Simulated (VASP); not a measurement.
# Cu27H5C4N in VASP: a series of runs

Runs on Cu27H5C4N. Level: PBE+D3(BJ). Tasks: single point.

Everything below comes from runs of VASP 6.6.1. Logs are shortened: lines on timing, memory, paths and dates and some standing lists are left out, and cuts for length are marked.

## 1. The cell of the first run

The cell holds a slab with vacuum, 37 atoms: a = 7.669 Å, b = 7.669 Å, c = 22.174 Å, α = 90.00°, β = 90.00°, γ = 60.00°.

## 2. Single point, PBE+D3(BJ)

Contents of INCAR:

```
ALGO = Normal
DIPOL = 0.5 0.5 0.556
EDIFF = 1E-7
ENCUT = 520
GGA = PE
IDIPOL = 3
ISIF = 2
ISMEAR = 0
IVDW = 12
LASPH = T
LCHARG = F
LDIPOL = T
LREAL = Auto
LUSENCCL = F
LWAVE = F
NBANDS = 186
NELM = 100
PREC = Accurate
SIGMA = 0.1
```

Contents of KPOINTS:

```
k-points
0
Gamma
  4 4 1
```

Contents of POSCAR:

```
Cu27H5C4N
1.0
    7.6685730420      0.0000000000      0.0000000000
    3.8342865210      6.6411790651      0.0000000000
    0.0000000000      0.0000000000     22.1742424462
Cu N C H
27 1 4 5
Direct
    0.1111111111      0.1111111111      0.4058763235
    0.4444444444      0.1111111111      0.4058763235
    0.7777777778      0.1111111111      0.4058763235
    0.1111111111      0.4444444444      0.4058763235
    0.4444444445      0.4444444444      0.4058763235
    0.7777777778      0.4444444444      0.4058763235
    0.1111111111      0.7777777778      0.4058763235
    0.4444444444      0.7777777778      0.4058763235
    0.7777777778      0.7777777778      0.4058763235
   -0.1121770816      0.2225357541      0.4978891304
    0.2229746608      0.2225357541      0.4978891304
    0.5551142694      0.2231047946      0.4986556740
   -0.1109298563      0.5551930460      0.4976657988
    0.2222904335      0.5544727011      0.4978474469
    0.5565701988      0.5544727011      0.4978474469
   -0.1108251859      0.8890602642      0.4975391241
    0.2217141029      0.8899051276      0.4967441940
    0.5550982550      0.8890602642      0.4975391241
    0.0011257755     -0.0008121299      0.5893382962
    0.3330196877     -0.0008121299      0.5893382962
    0.6680137853     -0.0026942372      0.5890472992
    0.0000197968      0.3332937398      0.5893673749
    0.3315175687      0.3329382016      0.5909747384
    0.6688775631      0.3329382016      0.5909747384
   -0.0011401983      0.6673684807      0.5894853196
    0.3312346731      0.6708639871      0.5870518220
    0.6671050510      0.6673684807      0.5894853196
    0.3695674893      0.5941983547      0.7162471117
    0.2816833917      0.4758571411      0.7137812896
    0.4353708231      0.2760003241      0.7122075420
    0.6219621861      0.2760003241      0.7122075420
    0.5757928005      0.4758571411      0.7137812896
    0.2938606862      0.7456119610      0.7093058786
    0.1195094720      0.5414811936      0.7144900512
    0.4158841777      0.1453828779      0.7127934756
    0.7720662777      0.1453828779      0.7127934756
    0.6723426677      0.5414811936      0.7144900512
```

Potentials or basis: VASP PAW PBE potentials, release 64 (Cu, N, C, H).

Started as:

```
$ cat potpaw_PBE.64/Cu/POTCAR potpaw_PBE.64/N/POTCAR potpaw_PBE.64/C/POTCAR potpaw_PBE.64/H/POTCAR > POTCAR
$ mpirun -np 1 vasp_std > vasp.out
```

OUTCAR:

```text
EDIFF = 1E-7
   ENCUT = 520
   GGA = PE
   ISIF = 2
   ISMEAR = 0
   IVDW = 12
   LASPH = T
   LREAL = Auto
   NELM = 100
   PREC = Accurate
 IVDW          = 12

 ion  position               nearest neighbor table
   1  0.111  0.111  0.406-  17 2.49  11 2.52  10 2.52   4 2.56   8 2.56   6 2.56   7 2.56   2 2.56
                             3 2.56
   2  0.444  0.111  0.406-  18 2.51  11 2.52  12 2.53   4 2.56   8 2.56   1 2.56   5 2.56   9 2.56
                             3 2.56
   3  0.778  0.111  0.406-  16 2.51  10 2.52  12 2.53   6 2.56   5 2.56   9 2.56   7 2.56   1 2.56
                             2 2.56
   4  0.111  0.444  0.406-  13 2.51  14 2.51  11 2.52   2 2.56   1 2.56   6 2.56   9 2.56   7 2.56
                             5 2.56
   5  0.444  0.444  0.406-  14 2.52  15 2.52  12 2.53   3 2.56   6 2.56   8 2.56   2 2.56   7 2.56
                             4 2.56
   6  0.778  0.444  0.406-  13 2.51  15 2.51  10 2.52   3 2.56   1 2.56   5 2.56   4 2.56   9 2.56
                             8 2.56
   7  0.111  0.778  0.406-  17 2.50  16 2.51  14 2.52   3 2.56   1 2.56   8 2.56   9 2.56   5 2.56
                             4 2.56
   8  0.444  0.778  0.406-  17 2.50  18 2.51  15 2.52   1 2.56   2 2.56   7 2.56   5 2.56   6 2.56
                             9 2.56
   9  0.778  0.778  0.406-  16 2.51  18 2.51  13 2.52   3 2.56   7 2.56   2 2.56   4 2.56   6 2.56
[... 33 lines left out ...]
  26  0.331  0.671  0.587-  17 2.48  14 2.48  15 2.48  19 2.53  20 2.53  25 2.56  27 2.56  23 2.59
                            24 2.59
  27  0.667  0.667  0.589-  13 2.51  18 2.51  15 2.52  21 2.53  25 2.54  20 2.55  22 2.56  24 2.56
                            26 2.56
  28  0.370  0.594  0.716-  33 1.02  32 1.38  29 1.38
  29  0.282  0.476  0.714-  34 1.08  28 1.38  30 1.39
  30  0.435  0.276  0.712-  35 1.08  29 1.39  31 1.43
  31  0.622  0.276  0.712-  36 1.08  32 1.39  30 1.43
  32  0.576  0.476  0.714-  37 1.08  28 1.38  31 1.39
  33  0.294  0.746  0.709-  28 1.02
  34  0.120  0.541  0.714-  29 1.08
  35  0.416  0.145  0.713-  30 1.08
  36  0.772  0.145  0.713-  31 1.08
  37  0.672  0.541  0.714-  32 1.08

  LATTYP: Found a hexagonal cell.
 ALAT       =     7.6685730420
 C/A-ratio  =     2.8915734811

  Lattice vectors:

 A1 = (  -3.8342865210,  -6.6411790651,   0.0000000000)
 A2 = (   7.6685730420,   0.0000000000,   0.0000000000)
 A3 = (   0.0000000000,   0.0000000000,  22.1742424462)

Analysis of symmetry for initial positions (statically):
=====================================================================
 Subroutine PRICEL returns:
 Original cell was already a primitive cell.

 Routine SETGRP: Setting up the symmetry group for a
 hexagonal supercell.

 Subroutine GETGRP returns: Found  2 space group operations
 (whereof  1 operations were pure point group operations)
 out of a pool of 24 trial point group operations.

The static configuration has the point symmetry C_1 .
 The point group associated with its full space group is C_1h.

Analysis of symmetry for dynamics (positions and initial velocities):
=====================================================================
 Subroutine PRICEL returns:
 Original cell was already a primitive cell.

 Routine SETGRP: Setting up the symmetry group for a
 hexagonal supercell.

 Subroutine GETGRP returns: Found  2 space group operations
 (whereof  1 operations were pure point group operations)
 out of a pool of 24 trial point group operations.

The dynamic configuration has the point symmetry C_1 .
 The point group associated with its full space group is C_1h.

 Subroutine INISYM returns: Found  2 space group operations
 (whereof  1 operations are pure point group operations),
 and found     1 'primitive' translations

----------------------------------------------------------------------------------------

                                     Primitive cell

  volume of cell :    1129.2980

  direct lattice vectors                    reciprocal lattice vectors
     7.668573042  0.000000000  0.000000000     0.130402357 -0.075287836  0.000000000
     3.834286521  6.641179065  0.000000000     0.000000000  0.150575672  0.000000000
     0.000000000  0.000000000 22.174242446     0.000000000  0.000000000  0.045097369

  length of vectors
     7.668573042  7.668573042 22.174242446     0.150575672  0.150575672  0.045097369

  position of ions in fractional coordinates (direct lattice)
     0.111111111  0.111111111  0.405876324
     0.444444444  0.111111111  0.405876324
[... 89 lines left out ...]
     0.000000000  0.000000000  0.045097369     0.000000000  0.000000000  1.000000000

  Length of vectors
     0.037643918  0.037643918  0.045097369

  Shift w.r.t. Gamma in fractional coordinates (k-lattice)
     0.000000000  0.000000000  0.000000000

 Subroutine IBZKPT returns following result:
 ===========================================

 Found      7 irreducible k-points:

 Following reciprocal coordinates:
            Coordinates               Weight
  0.000000  0.000000  0.000000      1.000000
  0.250000  0.000000  0.000000      4.000000
  0.000000  0.250000  0.000000      2.000000
  0.500000  0.000000  0.000000      2.000000
  0.000000  0.500000  0.000000      1.000000
  0.500000  0.250000  0.000000      2.000000
  0.250000  0.500000  0.000000      4.000000
   k-points           NKPTS =      7   k-points in BZ     NKDIM =      7   number of bands    NBANDS=    186
   number of dos      NEDOS =    301   number of ions     NIONS =     37
   total plane-waves  NPLWV = 604800
   dimension x,y,z NGX =    60 NGY =   60 NGZ =  168
   dimension x,y,z NGXF=   120 NGYF=  120 NGZF=  336
   ions per type =              27   1   4   5
   NGX,Y,Z   is equivalent  to a cutoff of  13.01, 13.01, 12.60 a.u.
   NGXF,Y,Z  is equivalent  to a cutoff of  26.01, 26.01, 25.19 a.u.
 SYSTEM =  unknown system
   PREC   = accura    normal or accurate (medium, high low for compatibility)
   ISTART =      0    job   : 0-new  1-cont  2-samecut
   ICHARG =      2    charge: 1-file 2-atom 10-const
   ISPIN  =      1    spin polarized calculation?
   LNONCOLLINEAR =      F non collinear calculations
   LSORBIT =      F    spin-orbit coupling
   LASPH  =      T    aspherical Exc in radial PAW
   ENCUT  =  520.0 eV  38.22 Ry    6.18 a.u.  14.26 14.26 41.23*2*pi/ulx,y,z
   NELM   =    100;   NELMIN=  2; NELMDL= -5     # of ELM steps
   EDIFF  = 0.1E-06   stopping-criterion for ELM
   LREAL  =      T    real-space projection
   EDIFFG = 0.1E-05   stopping-criterion for IOM
   NSW    =      0    number of steps for IOM
   IBRION =     -1    ionic relax: 0-MD 1-quasi-New 2-CG
   NFREE  =      0    steps in history (QN), initial steepest desc. (CG)
   ISIF   =      2    stress and relaxation
   ISYM   =      2    0-nonsym 1-usesym 2-fastsym
   POTIM  = 0.5000    time-step for ionic-motion
   TEBEG  =    0.0;   TEEND  =   0.0 temperature during run
   PSTRESS=    0.0 pullay stress
   NELECT =     323.0000    total number of electrons
   NUPDOWN=      -1.0000    fix difference up-down
   EMIN   =  10.00;   EMAX   =-10.00  energy-range for DOS
   EFERMI =   0.00;   METHOD = LEGACY
   ISMEAR =     0;   SIGMA  =   0.10  broadening in eV -4-tet -1-fermi 0-gaus
   EFERMI_NEDOS =   21; number of points for ismear=-14 and -15
   IALGO  =     38    algorithm
   IMIX   =      4    mixing-type and parameters
     AMIX     =   0.40;   BMIX     =  1.00
     AMIX_MAG =   1.60;   BMIX_MAG =  1.00
  volume/ion in A,a.u.               =      30.52       205.97
  Fermi-wavevector in a.u.,A,eV,Ry     =   1.078631  2.038317 15.829623  1.163444
  Thomas-Fermi vector in A             =   2.214575
   LORBIT       =      0    0 simple, 1 ext, 2 COOP (PROOUT), +10 PAW based schemes
   GGA     = PE    functional components
   LHFCALC =     F    Hartree Fock is set to
   AEXX    =    0.0000 exact exchange contribution
   IVDW    =    12    specifies the selected vdW correction
   LEPSILON=     F    determine dielectric tensor
   LRPA    =     F    only Hartree local field effects (RPA)
 non-spin polarized calculation
 Gauss-broadening in eV      SIGMA  =   0.10
  energy-cutoff  :      520.00
  volume of cell :     1129.30
 maximum number of plane-waves:     30427
 NGX is ok and might be reduce to    60
   NGX = 29   NGY = 29   NGZ = 83

 dipolmoment           0.000000      0.000000      0.163744 electrons x Angstroem

 number of electron     323.0000026 magnetization

 dipolmoment           0.000000      0.000000     -0.308494 electrons x Angstroem

 Free energy of the ion-electron system (eV)
  ---------------------------------------------------
  ext. energy  EPLUGINS =         0.00000000
  ---------------------------------------------------
  free energy    TOTEN  =      -154.44796452 eV

  energy without entropy =     -154.30274366  energy(sigma->0) =     -154.37535409

 E-fermi :  -0.3524     XC(G=0):  -5.0204

 val. band max:       -0.3538261286   @ k =   0.5000   0.2500   0.0000
 cond. band min:      -0.3515670680   @ k =   0.2500   0.0000   0.0000
 fundamental gap:      0.0022590606
 Fermi energy:        -0.3524014875

 k-point     1 :       0.0000    0.0000    0.0000
  band No.  band energies     occupation
      1     -21.5942      2.00000
      2     -16.3548      2.00000
      3     -15.0366      2.00000
      4     -11.6657      2.00000
      5     -11.1426      2.00000
      6     -10.5680      2.00000
[... 1221 lines left out ...]
    172       1.7459      0.00000
    173       1.9747      0.00000
 [bands above 173 left out]

------------------------ aborting loop because EDIFF is reached ----------------------------------------

 vacuum level on the upper side and lower side of the slab       (xc-potential included)        -0.621         0.434

 Edisp (eV)  -11.53046

 E8    (eV) :    -5.0389

  FORCE on cell =-STRESS in cart. coord.  units (eV):
  Direction    XX          YY          ZZ          XY          YZ          ZX
  --------------------------------------------------------------------------------------
  -------------------------------------------------------------------------------------
  Total     -13.52802   -13.14386     0.18662     0.00000    -0.00056     0.00000
  in kB     -19.19271   -18.64768     0.26476     0.00000    -0.00079     0.00000
  external pressure =      -12.53 kB  Pullay stress =        0.00 kB

 VOLUME and BASIS-vectors are now :
 -----------------------------------------------------------------------------
  energy-cutoff  :      520.00
  volume of cell :     1129.30
      direct lattice vectors                 reciprocal lattice vectors
     7.668573042  0.000000000  0.000000000     0.130402357 -0.075287836  0.000000000
     3.834286521  6.641179065  0.000000000     0.000000000  0.150575672  0.000000000
     0.000000000  0.000000000 22.174242446     0.000000000  0.000000000  0.045097369

 POSITION                                       TOTAL-FORCE (eV/Angst)
 -----------------------------------------------------------------------------------
      1.27810      0.73791      9.00000         0.000000      0.024241     -0.026795
      3.83429      0.73791      9.00000         0.009380      0.008492      0.009067
      6.39048      0.73791      9.00000        -0.009380      0.008492      0.009067
      2.55619      2.95164      9.00000         0.000200      0.002623     -0.019759
      5.11238      2.95164      9.00000        -0.000000     -0.004024     -0.004334
      7.66857      2.95164      9.00000        -0.000200      0.002623     -0.019759
[... 29 lines left out ...]
      6.47809      0.96551     15.80566         0.004496     -0.006192     -0.000199
      7.23210      3.59607     15.84328         0.003336      0.001154      0.000888
 -----------------------------------------------------------------------------------
    total drift:                               -0.000003     -0.004653     -0.029235

  FREE ENERGIE OF THE ION-ELECTRON SYSTEM (eV)
  ---------------------------------------------------
  free  energy   TOTEN  =      -165.9784227342 eV

  energy  without entropy=     -165.8332018746  energy(sigma->0) =     -165.90581230

 vacuum level on the upper side and lower side of the slab         3.210         4.289
```

It took 3.2 min on 1 × NVIDIA H100 80GB with 1 thread of AMD EPYC 7R13 (Zen 3), shared host; peak memory 2.4 GiB.

Results:

* Free energy: -165.9784 eV
* Largest force: 0.090 eV/Å
* Band gap on the k mesh: zero (an odd number of electrons rules out a gap without spin polarisation)
* Dispersion energy per atom: -0.312 eV

Forces on the atoms (eV/Å):
```
Cu   0.000  0.024 -0.027
Cu   0.009  0.008  0.009
Cu  -0.009  0.008  0.009
Cu   0.000  0.003 -0.020
Cu   0.000 -0.004 -0.004
Cu   0.000  0.003 -0.020
Cu  -0.012 -0.018 -0.038
Cu   0.012 -0.018 -0.038
Cu   0.000 -0.004 -0.021
Cu  -0.001  0.000  0.001
Cu   0.001  0.000  0.001
Cu   0.000  0.001  0.004
Cu   0.000  0.001  0.001
Cu   0.000 -0.001  0.001
Cu   0.000 -0.001  0.001
Cu   0.000  0.000  0.001
Cu   0.000  0.001  0.001
Cu   0.000  0.000  0.001
Cu  -0.001  0.000  0.018
Cu   0.001  0.000  0.018
Cu   0.000  0.002  0.019
Cu   0.000  0.001  0.016
Cu   0.002  0.001  0.018
Cu  -0.002  0.001  0.018
Cu   0.001  0.000  0.017
Cu   0.000 -0.002  0.016
Cu  -0.001  0.000  0.017
N    0.000  0.088 -0.016
C   -0.044  0.006 -0.003
C   -0.014 -0.034 -0.005
C    0.014 -0.034 -0.005
C    0.044  0.006 -0.003
H    0.000 -0.028  0.013
H   -0.003  0.001  0.001
H   -0.004 -0.006  0.000
H    0.004 -0.006  0.000
H    0.003  0.001  0.001
```

With open d or f shells a metallic result of PBE can be an artefact of self-interaction; +U or a hybrid may open a gap.

(Continued in part 2 of 2.)
